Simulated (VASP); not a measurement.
A run of VASP 6.6.1:

The input INCAR:

```
PREC     = Accurate       # precision mode
ENCUT    = 500            # plane-wave cutoff, eV
EDIFF    = 1E-6           # SCF threshold, eV
ISMEAR   = 0              # smearing method
SIGMA    = 0.1            # smearing width, eV
LREAL    = False          # projectors in reciprocal space
LASPH    = True           # aspherical terms in the spheres
NELM     = 120            # most SCF steps
ALGO     = Normal         # electronic algorithm
ISIF     = 2              # what is computed and relaxed
LWAVE    = False          # write WAVECAR
LCHARG   = True           # write CHGCAR
GGA      = PE             # functional
LELF     = True           # ELF
LVHAR    = True         
NBANDS   = 15             # bands
GGA_COMPAT= False
```

File KPOINTS:

```
regular mesh
0
Gamma
  6 6 6
```

Contents of POSCAR:

```
CaS
1.0
    0.0000000000      2.8523742900      2.8523742900
    2.8523742900      0.0000000000      2.8523742900
    2.8523742900      2.8523742900      0.0000000000
Ca S
1 1
Direct
    0.0000000000      0.0000000000      0.0000000000
    0.5000000000      0.5000000000      0.5000000000
```

Potentials or basis: VASP PAW PBE potentials, release 64 (Ca_sv, S).

Launch:

```console
$ cat potpaw_PBE.64/Ca_sv/POTCAR potpaw_PBE.64/S/POTCAR > POTCAR
$ mpirun -np 1 vasp_std > vasp.out
```

Hardware: 1 thread of Intel(R) Xeon(R) Platinum 8259CL CPU @ 2.50GHz (Skylake/Cascade Lake), on a shared host.

Task: Estimate the wall time of this run.

Result: It took 24 s on 1 thread of Intel(R) Xeon(R) Platinum 8259CL CPU @ 2.50GHz (Skylake/Cascade Lake), on a shared host, peak memory 0.17 GiB. Counts: scf iterations 12, k points 16.
